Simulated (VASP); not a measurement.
# FeGe (P2_13) in VASP: a series of runs, part 2 of 3

VASP 6.6.1. The steps go on from the part before.

## 3. Single point, PBEsol, collinear spin, ferromagnetic start

Input file INCAR:

```
PREC = Accurate
ENCUT = 520
EDIFF = 1E-6
ISMEAR = -1
SIGMA = 0.05
LREAL = F
LASPH = T
NELM = 150
ALGO = Normal
ISIF = 2
LWAVE = F
LCHARG = F
ISPIN = 2
MAGMOM = 0 0 0 0 3.75 3.75 3.75 3.75
LORBIT = 11
NUPDOWN = 15.0
LMAXMIX = 4
GGA = PS
NBANDS = 58
```

Input file KPOINTS:

```
regular mesh
0
Gamma
  5 5 5
```

Input file POSCAR:

```
FeGe
1.0
    4.6890000000      0.0000000000      0.0000000000
    0.0000000000      4.6890000000      0.0000000000
    0.0000000000      0.0000000000      4.6890000000
Ge Fe
4 4
Direct
    0.1580000000      0.3420000000      0.6580000000
    0.3420000000      0.6580000000      0.1580000000
    0.6580000000      0.1580000000      0.3420000000
    0.8420000000      0.8420000000      0.8420000000
    0.8650000000      0.6350000000      0.3650000000
    0.6350000000      0.3650000000      0.8650000000
    0.3650000000      0.8650000000      0.6350000000
    0.1350000000      0.1350000000      0.1350000000
```

Potentials or basis: VASP PAW PBE potentials, release 64 (Ge_d, Fe).

Started as:

```console
$ cat potpaw_PBE.64/Ge_d/POTCAR potpaw_PBE.64/Fe/POTCAR > POTCAR
$ mpirun -np 1 vasp_std > vasp.out
```

OUTCAR:

```text
PREC = Accurate
   ENCUT = 520
   EDIFF = 1E-6
   ISMEAR = -1
   LREAL = F
   LASPH = T
   NELM = 150
   ISIF = 2
   ISPIN = 2
   LORBIT = 11
   NUPDOWN = 15.0
   GGA = PS

 ion  position               nearest neighbor table
   1  0.158  0.342  0.658-   5 2.38   8 2.44   7 2.44   6 2.44   7 2.64   8 2.64   6 2.64   2 2.90
                             2 2.90   3 2.90   4 2.90   3 2.90   4 2.90
   2  0.342  0.658  0.158-   6 2.38   7 2.44   5 2.44   8 2.44   5 2.64   7 2.64   8 2.64   1 2.90
                             1 2.90   3 2.90   3 2.90   4 2.90   4 2.90
   3  0.658  0.158  0.342-   7 2.38   6 2.44   5 2.44   8 2.44   6 2.64   5 2.64   8 2.64   1 2.90
                             4 2.90   2 2.90   2 2.90   1 2.90   4 2.90
   4  0.842  0.842  0.842-   8 2.38   5 2.44   7 2.44   6 2.44   6 2.64   5 2.64   7 2.64   2 2.90
                             3 2.90   1 2.90   3 2.90   1 2.90   2 2.90
   5  0.865  0.635  0.365-   1 2.38   4 2.44   3 2.44   2 2.44   3 2.64   4 2.64   2 2.64   6 2.87
                             6 2.87   8 2.87   8 2.87   7 2.87   7 2.87
   6  0.635  0.365  0.865-   2 2.38   3 2.44   1 2.44   4 2.44   1 2.64   3 2.64   4 2.64   5 2.87
                             5 2.87   7 2.87   7 2.87   8 2.87   8 2.87
   7  0.365  0.865  0.635-   3 2.38   2 2.44   1 2.44   4 2.44   2 2.64   1 2.64   4 2.64   8 2.87
                             6 2.87   6 2.87   8 2.87   5 2.87   5 2.87
   8  0.135  0.135  0.135-   4 2.38   1 2.44   3 2.44   2 2.44   2 2.64   1 2.64   3 2.64   5 2.87
[... 1527 lines left out ...]
     0.000000000  4.689000000  0.000000000     0.000000000  0.213265089  0.000000000
     0.000000000  0.000000000  4.689000000     0.000000000  0.000000000  0.213265089

 POSITION                                       TOTAL-FORCE (eV/Angst)
 -----------------------------------------------------------------------------------
      0.74086      1.60364      3.08536        -0.220644      0.220644     -0.220644
      1.60364      3.08536      0.74086         0.220644     -0.220644     -0.220644
      3.08536      0.74086      1.60364        -0.220644     -0.220644      0.220644
      3.94814      3.94814      3.94814         0.220644      0.220644      0.220644
      4.05599      2.97751      1.71149        -0.674589      0.674589     -0.674589
      2.97751      1.71149      4.05599         0.674589     -0.674589     -0.674589
      1.71149      4.05599      2.97751        -0.674589     -0.674589      0.674589
      0.63301      0.63301      0.63301         0.674589      0.674589      0.674589
 -----------------------------------------------------------------------------------
    total drift:                                0.000000      0.000001     -0.000000

  FREE ENERGIE OF THE ION-ELECTRON SYSTEM (eV)
  ---------------------------------------------------
  free  energy   TOTEN  =       -49.4153903581 eV

  energy  without entropy=      -49.3675781589  energy(sigma->0) =      -49.39148426

 total charge

# of ion       s       p       d       tot
------------------------------------------
    1        1.190   1.295  10.099  12.584
    2        1.190   1.295  10.099  12.584
    3        1.190   1.295  10.099  12.584
    4        1.190   1.295  10.099  12.584
    5        0.441   0.550   6.170   7.161
    6        0.441   0.550   6.170   7.161
    7        0.441   0.550   6.170   7.161
    8        0.441   0.550   6.170   7.161
--------------------------------------------------
tot          6.522   7.381  65.076  78.980

 magnetization (x)

# of ion       s       p       d       tot
------------------------------------------
    1        0.105   0.154   0.034   0.293
    2        0.105   0.154   0.034   0.293
    3        0.105   0.154   0.034   0.293
    4        0.105   0.154   0.034   0.293
    5        0.057   0.074   3.113   3.244
    6        0.057   0.074   3.113   3.244
    7        0.057   0.074   3.113   3.244
    8        0.057   0.074   3.113   3.244
--------------------------------------------------
tot          0.650   0.910  12.588  14.147
```

stdout:

```text
POSCAR found type information on POSCAR GeFe
 POSCAR found :  2 types and       8 ions
 scaLAPACK will be used
 -----------------------------------------------------------------------------
|                                                                             |
|                                                                             |
|     You enforced a specific xc type in the INCAR file but a different       |
|     I HOPE YOU KNOW WHAT YOU ARE DOING!                                     |
|                                                                             |
 -----------------------------------------------------------------------------

 LDA part: xc-table for (Slater+PW92), standard interpolation
 POSCAR, INCAR and KPOINTS ok, starting setup
 FFT: planning ... GRIDC
 FFT: planning ... GRID_SOFT
 FFT: planning ... GRID
 WAVECAR not read
 entering main loop
```

Wall time 2.4 min (1 thread of AMD EPYC 7R13 (Zen 3), shared host); peak memory 0.26 GiB.

What came out:

```
Free energy                                           : -49.4154 eV
Pressure                                              : 29.1 GPa
Largest force                                         : 1.168 eV/Å
Net moment                                            : 15.00 μB per cell
Site moments                                          : Ge +0.29; Fe +3.24 μB
Valence electrons inside the program's atomic spheres : Ge 12.58; Fe 7.16
```

Forces in eV/Å, atoms in the order of the input:
```
Ge  -0.221  0.221 -0.221
Ge   0.221 -0.221 -0.221
Ge  -0.221 -0.221  0.221
Ge   0.221  0.221  0.221
Fe  -0.675  0.675 -0.675
Fe   0.675 -0.675 -0.675
Fe  -0.675 -0.675  0.675
Fe   0.675  0.675  0.675
```

Caveat: the cell stands under pressure; the PAW data sets were made with another functional, which shifts forces and pressure a little; the total moment is fixed, so each spin has its own Fermi level and the state may be an excited one.

## 4. Single point, PBEsol, collinear spin, ferromagnetic start

Input file INCAR:

```
SYSTEM = FeGe
ALGO = Normal
EDIFF = 1E-7
ENCUT = 520
GGA = PS
ISIF = 2
ISMEAR = -1
ISPIN = 2
LASPH = .TRUE.
LCHARG = .FALSE.
LMAXMIX = 4
LORBIT = 11
LREAL = .FALSE.
LWAVE = .FALSE.
MAGMOM = 0 0 0 0 4.5 4.5 4.5 4.5
NBANDS = 58
NELM = 150
NUPDOWN = 18.0
PREC = Accurate
SIGMA = 0.05
```

Input file KPOINTS:

```
k-points
0
G
  5 5 5
  0 0 0
```

POSCAR is that of step 3.

Potentials or basis: VASP PAW PBE potentials, release 64 (Ge_d, Fe).

Started as:

```console
$ cat potpaw_PBE.64/Ge_d/POTCAR potpaw_PBE.64/Fe/POTCAR > POTCAR
$ mpirun -np 1 vasp_std > vasp.out
```

OUTCAR:

```text
SYSTEM = FeGe
   EDIFF = 1E-7
   ENCUT = 520
   GGA = PS
   ISIF = 2
   ISMEAR = -1
   ISPIN = 2
   LASPH = .TRUE.
   LORBIT = 11
   LREAL = .FALSE.
   NELM = 150
   NUPDOWN = 18.0
   PREC = Accurate

 ion  position               nearest neighbor table
   1  0.158  0.342  0.658-   5 2.38   8 2.44   7 2.44   6 2.44   7 2.64   8 2.64   6 2.64   2 2.90
                             2 2.90   3 2.90   4 2.90   3 2.90   4 2.90
   2  0.342  0.658  0.158-   6 2.38   7 2.44   5 2.44   8 2.44   5 2.64   7 2.64   8 2.64   1 2.90
                             1 2.90   3 2.90   3 2.90   4 2.90   4 2.90
   3  0.658  0.158  0.342-   7 2.38   6 2.44   5 2.44   8 2.44   6 2.64   5 2.64   8 2.64   1 2.90
                             4 2.90   2 2.90   2 2.90   1 2.90   4 2.90
   4  0.842  0.842  0.842-   8 2.38   5 2.44   7 2.44   6 2.44   6 2.64   5 2.64   7 2.64   2 2.90
                             3 2.90   1 2.90   3 2.90   1 2.90   2 2.90
   5  0.865  0.635  0.365-   1 2.38   4 2.44   3 2.44   2 2.44   3 2.64   4 2.64   2 2.64   6 2.87
                             6 2.87   8 2.87   8 2.87   7 2.87   7 2.87
   6  0.635  0.365  0.865-   2 2.38   3 2.44   1 2.44   4 2.44   1 2.64   3 2.64   4 2.64   5 2.87
                             5 2.87   7 2.87   7 2.87   8 2.87   8 2.87
   7  0.365  0.865  0.635-   3 2.38   2 2.44   1 2.44   4 2.44   2 2.64   1 2.64   4 2.64   8 2.87
                             6 2.87   6 2.87   8 2.87   5 2.87   5 2.87
[... 1528 lines left out ...]
     0.000000000  4.689000000  0.000000000     0.000000000  0.213265089  0.000000000
     0.000000000  0.000000000  4.689000000     0.000000000  0.000000000  0.213265089

 POSITION                                       TOTAL-FORCE (eV/Angst)
 -----------------------------------------------------------------------------------
      0.74086      1.60364      3.08536        -0.148845      0.148845     -0.148845
      1.60364      3.08536      0.74086         0.148845     -0.148845     -0.148845
      3.08536      0.74086      1.60364        -0.148845     -0.148845      0.148845
      3.94814      3.94814      3.94814         0.148845      0.148845      0.148845
      4.05599      2.97751      1.71149        -0.922319      0.922319     -0.922319
      2.97751      1.71149      4.05599         0.922319     -0.922319     -0.922319
      1.71149      4.05599      2.97751        -0.922319     -0.922319      0.922319
      0.63301      0.63301      0.63301         0.922319      0.922319      0.922319
 -----------------------------------------------------------------------------------
    total drift:                                0.000000      0.000001     -0.000000

  FREE ENERGIE OF THE ION-ELECTRON SYSTEM (eV)
  ---------------------------------------------------
  free  energy   TOTEN  =       -43.3371922913 eV

  energy  without entropy=      -43.2872951195  energy(sigma->0) =      -43.31224371

 total charge

# of ion       s       p       d       tot
------------------------------------------
    1        1.197   1.322  10.106  12.625
    2        1.197   1.322  10.106  12.625
    3        1.197   1.322  10.106  12.625
    4        1.197   1.322  10.106  12.625
    5        0.471   0.572   6.065   7.108
    6        0.471   0.572   6.065   7.108
    7        0.471   0.572   6.065   7.108
    8        0.471   0.572   6.065   7.108
--------------------------------------------------
tot          6.672   7.575  64.687  78.933

 magnetization (x)

# of ion       s       p       d       tot
------------------------------------------
    1        0.135   0.297   0.063   0.495
    2        0.135   0.297   0.063   0.495
    3        0.135   0.297   0.063   0.495
    4        0.135   0.297   0.063   0.495
    5        0.093   0.129   3.410   3.631
    6        0.093   0.129   3.410   3.631
    7        0.093   0.129   3.410   3.631
    8        0.093   0.129   3.410   3.631
--------------------------------------------------
tot          0.912   1.704  13.889  16.505
```

OSZICAR:

```text
N       E                     dE             d eps       ncg     rms          rms(c)
DAV:   1     0.103981770508E+04    0.10398E+04   -0.36251E+04  3020   0.403E+03
DAV:   2     0.171473627366E+03   -0.86834E+03   -0.83198E+03  2552   0.975E+02
DAV:   3    -0.335836729917E+02   -0.20506E+03   -0.19861E+03  2552   0.271E+02
DAV:   4    -0.528759228062E+02   -0.19292E+02   -0.18803E+02  3008   0.913E+01
DAV:   5    -0.534429332238E+02   -0.56701E+00   -0.56220E+00  2950   0.175E+01    0.325E+01
DAV:   6    -0.473760725688E+02    0.60669E+01   -0.99467E+01  3156   0.895E+01    0.423E+01
DAV:   7    -0.434256473130E+02    0.39504E+01   -0.16528E+01  2818   0.451E+01    0.166E+01
DAV:   8    -0.434631656336E+02   -0.37518E-01   -0.22550E+00  3452   0.100E+01    0.764E+00
DAV:   9    -0.433300652288E+02    0.13310E+00   -0.35652E-01  2902   0.609E+00    0.183E+00
DAV:  10    -0.433378612988E+02   -0.77961E-02   -0.52493E-02  3050   0.181E+00    0.493E-01
DAV:  11    -0.433373670131E+02    0.49429E-03   -0.83187E-03  2822   0.103E+00    0.271E-01
DAV:  12    -0.433371933039E+02    0.17371E-03   -0.60496E-04  3128   0.231E-01    0.884E-02
DAV:  13    -0.433371923602E+02    0.94377E-06   -0.10632E-04  3208   0.881E-02    0.343E-02
DAV:  14    -0.433371931962E+02   -0.83604E-06   -0.25271E-05  2680   0.526E-02    0.220E-02
DAV:  15    -0.433371922781E+02    0.91809E-06   -0.23440E-06  3300   0.151E-02    0.643E-03
DAV:  16    -0.433371922913E+02   -0.13217E-07   -0.69799E-07  2452   0.770E-03
   1 F= -.43337192E+02 E0= -.43312244E+02  d E =-.498972E-01  mag=    18.0000
```

It took 2.8 min on 1 thread of AMD EPYC 7R13 (Zen 3), shared host; peak memory 0.26 GiB.

What came out:

```
Free energy                                           : -43.3372 eV
Pressure                                              : 43.8 GPa
Largest force                                         : 1.598 eV/Å
Net moment                                            : 18.00 μB per cell
Site moments                                          : Ge +0.49; Fe +3.63 μB
Valence electrons inside the program's atomic spheres : Ge 12.62; Fe 7.11
```

Forces in eV/Å, atoms in the order of the input:
```
Ge  -0.149  0.149 -0.149
Ge   0.149 -0.149 -0.149
Ge  -0.149 -0.149  0.149
Ge   0.149  0.149  0.149
Fe  -0.922  0.922 -0.922
Fe   0.922 -0.922 -0.922
Fe  -0.922 -0.922  0.922
Fe   0.922  0.922  0.922
```

Caveat: the cell stands under pressure; the PAW data sets were made with another functional, which shifts forces and pressure a little; the total moment is fixed, so each spin has its own Fermi level and the state may be an excited one.

## 5. Single point, r2SCAN, collinear spin, ferromagnetic start

This run uses another cell than the first one, of 13.13 Å³/atom.

Input file POSCAR:

```
FeGe
1.0
    4.7180891803      0.0000000000      0.0000000000
    0.0000000000      4.7180891803      0.0000000000
    0.0000000000      0.0000000000      4.7180891803
Ge Fe
4 4
Direct
    0.1555091091      0.3444908909      0.6555091091
    0.3444908909      0.6555091091      0.1555091091
    0.6555091091      0.1555091091      0.3444908909
    0.8444908909      0.8444908909      0.8444908909
    0.8657073543      0.6342926457      0.3657073543
    0.6342926457      0.3657073543      0.8657073543
    0.3657073543      0.8657073543      0.6342926457
    0.1342926457      0.1342926457      0.1342926457
```

Input file INCAR.step1:

```
PREC = Accurate
ENCUT = 520
ISMEAR = -1
SIGMA = 0.05
LREAL = False
LASPH = True
NELM = 150
ISPIN = 2
MAGMOM = 0 0 0 0 3 3 3 3
LMAXMIX = 4
NBANDS = 58
GGA = PE
ALGO = Normal
EDIFF = 1E-4
LWAVE = True
LCHARG = False
```

Input file INCAR.step2:

```
PREC = Accurate
ENCUT = 520
EDIFF = 1E-6
ISMEAR = -1
SIGMA = 0.05
LREAL = False
LASPH = True
NELM = 150
ALGO = Normal
ISIF = 2
LWAVE = False
LCHARG = True
ISPIN = 2
MAGMOM = 0 0 0 0 3 3 3 3
LORBIT = 11
LMAXMIX = 4
METAGGA = R2SCAN
LMIXTAU = True
LELF = True
LVHAR = True
NBANDS = 58
ISTART = 1
```

Input file KPOINTS:

```
regular mesh
0
Gamma
  6 6 6
```

Started as:

```console
$ cat potpaw_PBE.64/Ge_d/POTCAR potpaw_PBE.64/Fe/POTCAR > POTCAR
$ cp INCAR.step1 INCAR
$ mpirun -np 1 vasp_std > vasp.out
$ cp INCAR.step2 INCAR
$ mpirun -np 1 vasp_std > vasp.out
```

Wall time 26 min (1 thread of Oxide Virtual Turin-like, shared host); peak memory 0.35 GiB.

Results (log left out):

```yaml
Free_energy: -112.1135 eV
Pressure: -0.2 GPa
Largest_force: 0.022 eV/Å
Net_moment: 7.89 μB per cell
Site_moments: Ge -0.14; Fe +2.21 μB
Valence_electrons_inside_the_program's_atomic_spheres: Ge 12.47; Fe 7.24
```

Forces on the atoms (eV/Å):
```
Ge   0.005 -0.005  0.005
Ge  -0.005  0.005  0.005
Ge   0.005  0.005 -0.005
Ge  -0.005 -0.005 -0.005
Fe  -0.013  0.013 -0.013
Fe   0.013 -0.013 -0.013
Fe  -0.013 -0.013  0.013
Fe   0.013  0.013  0.013
```

Levels at points of the mesh, in eV from the Fermi level:
Spin up:
| k point | band 45 | band 46 | band 47 | band 48 | band 49 | band 50 | band 51 | band 52 |
| --- | --- | --- | --- | --- | --- | --- | --- | --- |
| (0.00, 0.00, 0.00) | -1.75 | -1.75 | -1.75 | 1.01 | 1.01 | 1.01 | 2.00 | 2.00 |
| (0.50, 0.00, 0.00) | -1.85 | -1.85 | -0.32 | -0.32 | -0.17 | -0.17 | 3.03 | 3.03 |
| (0.50, 0.50, 0.00) | -1.20 | -1.20 | -0.98 | -0.98 | 0.47 | 0.47 | 1.20 | 1.20 |
| (0.50, 0.50, 0.50) | -1.72 | -1.72 | -1.72 | -1.72 | 4.02 | 4.02 | 4.02 | 4.02 |
Spin down:
```csv
k point,band 38,band 39,band 40,band 41,band 42,band 43
"(0.00, 0.00, 0.00)",-1.59,-1.59,0.56,0.56,0.56,0.82
"(0.50, 0.00, 0.00)",-1.26,-0.41,-0.41,0.48,0.48,0.70
"(0.50, 0.50, 0.00)",-0.71,-0.52,-0.52,-0.21,-0.21,0.56
"(0.50, 0.50, 0.50)",0.01,0.01,0.01,0.03,0.03,0.03
```

Caveat: the PAW data sets were made with another functional, which shifts forces and pressure a little.

(Continued in part 3 of 3.)
